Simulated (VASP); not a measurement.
# BAs (F-43m) in VASP: notebook, part 2 of 2

VASP 6.6.1. The steps go on from the part before.

## (3) Single point, PBE

This run uses another cell than the first one, of 13.90 Å³/atom.

The input, INCAR:

```
ALGO     = Normal         # electronic algorithm
EDIFF    = 1E-6           # SCF threshold, eV
ENCUT    = 500            # plane-wave cutoff, eV
GGA      = PE             # functional
GGA_COMPAT= F            
ISIF     = 2              # what is computed and relaxed
ISMEAR   = 0              # smearing method
LASPH    = T              # aspherical terms in the spheres
LCHARG   = F              # write CHGCAR
LREAL    = F              # projectors in reciprocal space
LWAVE    = F              # write WAVECAR
NBANDS   = 11             # bands
NELM     = 120            # most SCF steps
PREC     = Accurate       # precision mode
SIGMA    = 0.02           # smearing width, eV
```

The input, KPOINTS:

```
k-points
0
Gamma
  10 10 10
```

The input, POSCAR:

```
BAs
1.0
    0.0000000000      2.4045499406      2.4045499406
    2.4045499406      0.0000000000      2.4045499406
    2.4045499406      2.4045499406      0.0000000000
B As
1 1
Direct
    0.0000000000      0.0000000000      0.0000000000
    0.2500000000      0.2500000000      0.2500000000
```

Potentials or basis: VASP PAW PBE potentials, release 64 (B, As).

Launch:

```console
$ cat potpaw_PBE.64/B/POTCAR potpaw_PBE.64/As/POTCAR > POTCAR
$ mpirun -np 1 vasp_std > vasp.out
```

OUTCAR:

```text
EDIFF = 1E-6
   ENCUT = 500
   GGA = PE
   ISIF = 2
   ISMEAR = 0
   LASPH = T
   LREAL = F
   NELM = 120
   PREC = Accurate

 ion  position               nearest neighbor table
   1  0.000  0.000  0.000-   2 2.08   2 2.08   2 2.08   2 2.08
   2  0.250  0.250  0.250-   1 2.08   1 2.08   1 2.08   1 2.08

  LATTYP: Found a face centered cubic cell.
 ALAT       =     4.8090998812

  Lattice vectors:

 A1 = (   0.0000000000,   2.4045499406,   2.4045499406)
 A2 = (   2.4045499406,   0.0000000000,   2.4045499406)
 A3 = (   2.4045499406,   2.4045499406,   0.0000000000)

Analysis of symmetry for initial positions (statically):
=====================================================================
 Subroutine PRICEL returns:
 Original cell was already a primitive cell.

 Routine SETGRP: Setting up the symmetry group for a
 face centered cubic supercell.

 Subroutine GETGRP returns: Found 24 space group operations
 (whereof 24 operations were pure point group operations)
 out of a pool of 48 trial point group operations.

The static configuration has the point symmetry T_d .

Analysis of symmetry for dynamics (positions and initial velocities):
=====================================================================
 Subroutine PRICEL returns:
 Original cell was already a primitive cell.

 Routine SETGRP: Setting up the symmetry group for a
 face centered cubic supercell.

 Subroutine GETGRP returns: Found 24 space group operations
 (whereof 24 operations were pure point group operations)
 out of a pool of 48 trial point group operations.

The dynamic configuration has the point symmetry T_d .

 Subroutine INISYM returns: Found 24 space group operations
 (whereof 24 operations are pure point group operations),
 and found     1 'primitive' translations

----------------------------------------------------------------------------------------

                                     Primitive cell

  volume of cell :      27.8055

  direct lattice vectors                    reciprocal lattice vectors
     0.000000000  2.404549941  2.404549941    -0.207939121  0.207939121  0.207939121
     2.404549941  0.000000000  2.404549941     0.207939121 -0.207939121  0.207939121
     2.404549941  2.404549941  0.000000000     0.207939121  0.207939121 -0.207939121

  length of vectors
     3.400547137  3.400547137  3.400547137     0.360161122  0.360161122  0.360161122

  position of ions in fractional coordinates (direct lattice)
     0.000000000  0.000000000  0.000000000
     0.250000000  0.250000000  0.250000000

  ion indices of the primitive-cell ions
   primitive index   ion index
                 1           1
                 2           2

----------------------------------------------------------------------------------------

 KPOINTS: k-points

Automatic generation of k-mesh.
 Grid dimensions read from file:
 generate k-points for:   10   10   10

 Generating k-lattice:

  Cartesian coordinates                     Fractional coordinates (reciprocal lattice)
    -0.020793912  0.020793912  0.020793912     0.100000000  0.000000000  0.000000000
     0.020793912 -0.020793912  0.020793912     0.000000000  0.100000000  0.000000000
     0.020793912  0.020793912 -0.020793912     0.000000000  0.000000000  0.100000000

  Length of vectors
     0.036016112  0.036016112  0.036016112

  Shift w.r.t. Gamma in fractional coordinates (k-lattice)
     0.000000000  0.000000000  0.000000000

 Subroutine IBZKPT returns following result:
 ===========================================

 Found     47 irreducible k-points:

 Following reciprocal coordinates:
            Coordinates               Weight
  0.000000  0.000000  0.000000      1.000000
  0.100000  0.000000  0.000000      8.000000
  0.200000  0.000000  0.000000      8.000000
  0.300000  0.000000  0.000000      8.000000
  0.400000  0.000000  0.000000      8.000000
  0.500000  0.000000  0.000000      4.000000
[... 16 lines left out ...]
  0.300000  0.300000  0.000000      6.000000
  0.400000  0.300000  0.000000     24.000000
 [... further k-points ...]
   k-points           NKPTS =     47   k-points in BZ     NKDIM =     47   number of bands    NBANDS=     11
   number of dos      NEDOS =    301   number of ions     NIONS =      2
   total plane-waves  NPLWV =  21952
   dimension x,y,z NGX =    28 NGY =   28 NGZ =   28
   dimension x,y,z NGXF=    56 NGYF=   56 NGZF=   56
   ions per type =               1   1
   NGX,Y,Z   is equivalent  to a cutoff of  13.69, 13.69, 13.69 a.u.
   NGXF,Y,Z  is equivalent  to a cutoff of  27.38, 27.38, 27.38 a.u.
 SYSTEM =  unknown system
   PREC   = accura    normal or accurate (medium, high low for compatibility)
   ISTART =      0    job   : 0-new  1-cont  2-samecut
   ICHARG =      2    charge: 1-file 2-atom 10-const
   ISPIN  =      1    spin polarized calculation?
   LNONCOLLINEAR =      F non collinear calculations
   LSORBIT =      F    spin-orbit coupling
   LASPH  =      T    aspherical Exc in radial PAW
   ENCUT  =  500.0 eV  36.75 Ry    6.06 a.u.   6.20  6.20  6.20*2*pi/ulx,y,z
   NELM   =    120;   NELMIN=  2; NELMDL= -5     # of ELM steps
   EDIFF  = 0.1E-05   stopping-criterion for ELM
   LREAL  =      F    real-space projection
   EDIFFG = 0.1E-04   stopping-criterion for IOM
   NSW    =      0    number of steps for IOM
   IBRION =     -1    ionic relax: 0-MD 1-quasi-New 2-CG
   NFREE  =      0    steps in history (QN), initial steepest desc. (CG)
   ISIF   =      2    stress and relaxation
   ISYM   =      2    0-nonsym 1-usesym 2-fastsym
   POTIM  = 0.5000    time-step for ionic-motion
   TEBEG  =    0.0;   TEEND  =   0.0 temperature during run
   PSTRESS=    0.0 pullay stress
   NELECT =       8.0000    total number of electrons
   NUPDOWN=      -1.0000    fix difference up-down
   EMIN   =  10.00;   EMAX   =-10.00  energy-range for DOS
   EFERMI =   0.00;   METHOD = LEGACY
   ISMEAR =     0;   SIGMA  =   0.02  broadening in eV -4-tet -1-fermi 0-gaus
   EFERMI_NEDOS =   21; number of points for ismear=-14 and -15
   IALGO  =     38    algorithm
   IMIX   =      4    mixing-type and parameters
     AMIX     =   0.40;   BMIX     =  1.00
     AMIX_MAG =   1.60;   BMIX_MAG =  1.00
  volume/ion in A,a.u.               =      13.90        93.82
  Fermi-wavevector in a.u.,A,eV,Ry     =   1.080756  2.042333 15.892064  1.168034
  Thomas-Fermi vector in A             =   2.216755
   LORBIT       =      0    0 simple, 1 ext, 2 COOP (PROOUT), +10 PAW based schemes
   GGA     = PE    functional components
   LHFCALC =     F    Hartree Fock is set to
   AEXX    =    0.0000 exact exchange contribution
   IVDW    =     0    specifies the selected vdW correction
   LEPSILON=     F    determine dielectric tensor
   LRPA    =     F    only Hartree local field effects (RPA)
 non-spin polarized calculation
 Gauss-broadening in eV      SIGMA  =   0.02
  energy-cutoff  :      500.00
  volume of cell :       27.81
 maximum number of plane-waves:       725
 NGX is ok and might be reduce to    28

 number of electron       8.0000000 magnetization

 Free energy of the ion-electron system (eV)
  ---------------------------------------------------
  ext. energy  EPLUGINS =         0.00000000
  ---------------------------------------------------
  free energy    TOTEN  =       -11.41314952 eV

  energy without entropy =      -11.41314952  energy(sigma->0) =      -11.41314952

 E-fermi :   6.0351     XC(G=0): -10.4974

 val. band max:        5.9064442561   @ k =   0.0000   0.0000   0.0000
 cond. band min:       7.1024930648   @ k =   0.4000   0.4000   0.0000
 fundamental gap:      1.1960488086
 Fermi energy:         6.0350913923

 k-point     1 :       0.0000    0.0000    0.0000
  band No.  band energies     occupation
      1      -9.3130      2.00000
      2       5.9064      2.00000
      3       5.9064      2.00000
      4       5.9064      2.00000
      5       9.1580      0.00000
      6       9.1580      0.00000
      7       9.1580      0.00000
      8      10.3391      0.00000
      9      15.3927      0.00000
     10      18.7762      0.00000
     11      18.7762      0.00000
[... 309 lines left out ...]
 k-point    24 :       0.4000    0.3000    0.0000
  band No.  band energies     occupation
      1      -6.7237      2.00000
      2      -0.4977      2.00000
      3       2.0131      2.00000
      4       2.4927      2.00000
      5       7.6130      0.00000
      6       9.2946      0.00000
      7      14.6001      0.00000
      8      14.8436      0.00000
      9      17.7855      0.00000
     10      21.4685      0.00000
     11      21.6478      0.00000

 [... further k-points ...]

------------------------ aborting loop because EDIFF is reached ----------------------------------------

  FORCE on cell =-STRESS in cart. coord.  units (eV):
  Direction    XX          YY          ZZ          XY          YZ          ZX
  --------------------------------------------------------------------------------------
  -------------------------------------------------------------------------------------
  Total        0.1063045      0.1063045      0.1063045     -0.0000000     -0.0000000      0.0000000
  in kB        6.1253473      6.1253473      6.1253473     -0.0000000     -0.0000000      0.0000000
  external PRESSURE =       6.1253473 kB  Pullay stress =       0.0000000 kB

 VOLUME and BASIS-vectors are now :
 -----------------------------------------------------------------------------
  energy-cutoff  :      500.00
  volume of cell :       27.81
      direct lattice vectors                 reciprocal lattice vectors
     0.000000000  2.404549941  2.404549941    -0.207939121  0.207939121  0.207939121
     2.404549941  0.000000000  2.404549941     0.207939121 -0.207939121  0.207939121
     2.404549941  2.404549941  0.000000000     0.207939121  0.207939121 -0.207939121

 POSITION                                       TOTAL-FORCE (eV/Angst)
 -----------------------------------------------------------------------------------
      0.00000      0.00000      0.00000         0.000000      0.000000      0.000000
      1.20227      1.20227      1.20227        -0.000000     -0.000000     -0.000000
 -----------------------------------------------------------------------------------
    total drift:                               -0.000000     -0.000000     -0.000000

  FREE ENERGIE OF THE ION-ELECTRON SYSTEM (eV)
  ---------------------------------------------------
  free  energy   TOTEN  =       -11.4131495235 eV

  energy  without entropy=      -11.4131495235  energy(sigma->0) =      -11.41314952
```

Wall time 13 s (1 thread of Intel Xeon 8481C, shared host); peak memory 0.16 GiB.

What came out:

* Free energy: -11.4131 eV
* Pressure: 0.6 GPa
* Band gap on the k mesh: 1.20 eV (least direct gap 3.25 eV)

A k mesh can miss the band edges.

## (4) Relaxation of cell and atoms, PBE

The input, INCAR:

```
PREC     = Accurate       # precision mode
ENCUT    = 500            # plane-wave cutoff, eV
EDIFF    = 1E-7           # SCF threshold, eV
ISMEAR   = 0              # smearing method
SIGMA    = 0.02           # smearing width, eV
LREAL    = F              # projectors in reciprocal space
LASPH    = T              # aspherical terms in the spheres
NELM     = 120            # most SCF steps
ALGO     = Normal         # electronic algorithm
ISIF     = 3              # what is computed and relaxed
LWAVE    = F              # write WAVECAR
LCHARG   = F              # write CHGCAR
GGA      = PE             # functional
IBRION   = 2              # ionic algorithm
NSW      = 100            # ionic steps
EDIFFG   = -0.002         # ionic threshold
GGA_COMPAT= F            
NELMIN   = 4
```

The input, KPOINTS:

```
Automatic mesh
0
Gamma
  10 10 10
```

The input, POSCAR:

```
BAs
1.0
    0.0000000000      2.3885000000      2.3885000000
    2.3885000000      0.0000000000      2.3885000000
    2.3885000000      2.3885000000      0.0000000000
B As
1 1
Direct
    0.0000000000      0.0000000000      0.0000000000
    0.2500000000      0.2500000000      0.2500000000
```

Launch:

```console
$ cat potpaw_PBE.64/B/POTCAR potpaw_PBE.64/As/POTCAR > POTCAR
$ mpirun -np 1 vasp_std > vasp.out
```

Run time: 26 s. Hardware: 1 thread of Intel Xeon 8481C, shared host; peak memory 0.17 GiB.

The run converged. Its results:

* Free energy: -11.4133 eV
* Relaxed volume: 13.97 Å³/atom
* Relaxed cell: a = 3.406 Å, b = 3.406 Å, c = 3.406 Å, α = 60.00°, β = 60.00°, γ = 60.00°
* Space group after relaxing (to 0.1 Å): F-43m (No. 216)
* Energy gained by relaxing: 3.6 meV/atom
* Ionic steps: 3
* Pressure after relaxing: 0.0 GPa
* Band gap on the k mesh: 1.20 eV (least direct gap 3.25 eV)

The path:
| step | energy change (eV) | largest force (eV/Å) | pressure (GPa) | volume (Å³) |
| --- | --- | --- | --- | --- |
| 1 | 0.0000 | 0.0000 | 3.44 | 27.25 |
| 2 | -0.0037 | 0.0000 | -2.19 | 28.42 |
| 3 | -0.0071 | 0.0000 | 0.01 | 27.93 |

Final structure:
```
CELL_PARAMETERS angstrom
0.00000 2.40825 2.40825
2.40825 0.00000 2.40825
2.40825 2.40825 0.00000
ATOMIC_POSITIONS crystal
B 0.00000 0.00000 0.00000
As 0.25000 0.25000 0.25000
```

Levels at points of the mesh, in eV from the valence-band top:
```csv
k point,band 1,band 2,band 3,band 4,band 5,band 6,band 7,band 8
"(0.00, 0.00, 0.00)",-15.18,0.00,0.00,0.00,3.25,3.25,3.25,4.37
"(0.50, 0.00, 0.00)",-12.40,-8.61,-1.78,-1.78,2.55,4.75,4.75,8.82
"(0.50, 0.50, 0.00)",-11.12,-8.39,-3.98,-3.98,1.46,1.46,11.13,11.13
```

A k mesh can miss the band edges.

## (5) Overview

| task | cell | k mesh | smearing | gap on the mesh (eV) | pressure (GPa) |
| --- | --- | --- | --- | --- | --- |
| single point | a = 3.378 Å, angles 60.0°, 2 atoms | 6 × 6 × 6 | gaussian 0.1 eV | 1.27 | 3.5 |
| single point | a = 3.401 Å, angles 60.0°, 2 atoms | 10 × 10 × 10 | gaussian 0.02 eV | 1.20 | 0.6 |
| relaxation of cell and atoms | relaxed from a = 3.378 Å, angles 60.0°, 2 atoms | 10 × 10 × 10 | gaussian 0.02 eV | 1.20 | 0.0 |

Alike in all rows: level PBE; potentials or basis VASP PAW PBE potentials, release 64 (B, As); no spin polarisation; cutoff (eV) 500.

Caveats: the cell stands under pressure (at least some runs).

Absolute energies hang on the potentials; compare differences alone.
